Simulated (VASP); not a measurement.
A run of VASP 6.6.1:

INCAR

```
SYSTEM = TaC
ALGO = Normal
EDIFF = 1E-6
ENCUT = 600
GGA = PE
GGA_COMPAT = .FALSE.
ISIF = 2
ISMEAR = 0
IVDW = 12
LASPH = .TRUE.
LCHARG = .FALSE.
LREAL = .FALSE.
LWAVE = .FALSE.
NBANDS = 14
NELM = 120
PREC = Accurate
SIGMA = 0.1
```

KPOINTS

```
k-points
0
G
  16 16 16
  0 0 0
```

Contents of POSCAR:

```
TaC
1.0
    0.0000000000      2.2222236471      2.2222236471
    2.2222236471      0.0000000000      2.2222236471
    2.2222236471      2.2222236471      0.0000000000
Ta C
1 1
Direct
    0.0000000000      0.0000000000      0.0000000000
    0.5000000000      0.5000000000      0.5000000000
```

Potentials or basis: VASP PAW PBE potentials, release 64 (Ta_pv, C).

Run with:

```bash
$ cat potpaw_PBE.64/Ta_pv/POTCAR potpaw_PBE.64/C/POTCAR > POTCAR
$ mpirun -np 1 vasp_std > vasp.out
```

Hardware: 1 thread of Intel(R) Xeon(R) Platinum 8259CL CPU @ 2.50GHz (Skylake/Cascade Lake), on a shared host.

Task: Estimate the wall time of this run.

Result: It took 56 s on 1 thread of Intel(R) Xeon(R) Platinum 8259CL CPU @ 2.50GHz (Skylake/Cascade Lake), on a shared host, peak memory 0.21 GiB. Counts: scf iterations 13, k points 145.
